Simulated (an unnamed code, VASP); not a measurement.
# Ru in VASP and in the unnamed code

```
CELL_PARAMETERS angstrom
-1.37115 1.37115 4.10039
1.37115 -1.37115 4.10039
1.37115 1.37115 -4.10039
ATOMIC_POSITIONS crystal
Ru 0.14933 0.14933 0.00000
Ru 0.85067 0.85067 0.00000
```

Alike in both runs: functional PBE; k mesh 28 × 28 × 28; occupations gaussian, width 0.1 eV; no spin polarisation.

The unnamed code relaxed the structure, and its values are those at the end. VASP's run is a single point on that final structure, the one shown.

```csv
,VASP,unnamed code
version,VASP 6.6.1,unnamed code
potentials or method,"VASP PAW PBE potentials, release 64 (Ru_pv)","scalar-relativistic, plane waves, PAW"
plane-wave cutoff (eV),520,420
valence electrons in the cell,28,32
```

|  | VASP | unnamed code | unnamed code less VASP |
| --- | --- | --- | --- |
| gap on the k mesh at the Fermi level (eV) | none | none | - |
| pressure (GPa) | 0.1 | 0.0 | -0.08 |
| rms of the force components (eV/Å) | 0.004 | 0.000 | -0.0043 |

A gap of «none» marks a metal or a gap that the smearing closes. With one functional, cell and mesh, what is left measures potentials, basis and numerics. VASP's potentials hold 28 valence electrons a cell and the unnamed code's 32, so a difference there can come from the potentials and not from the codes.
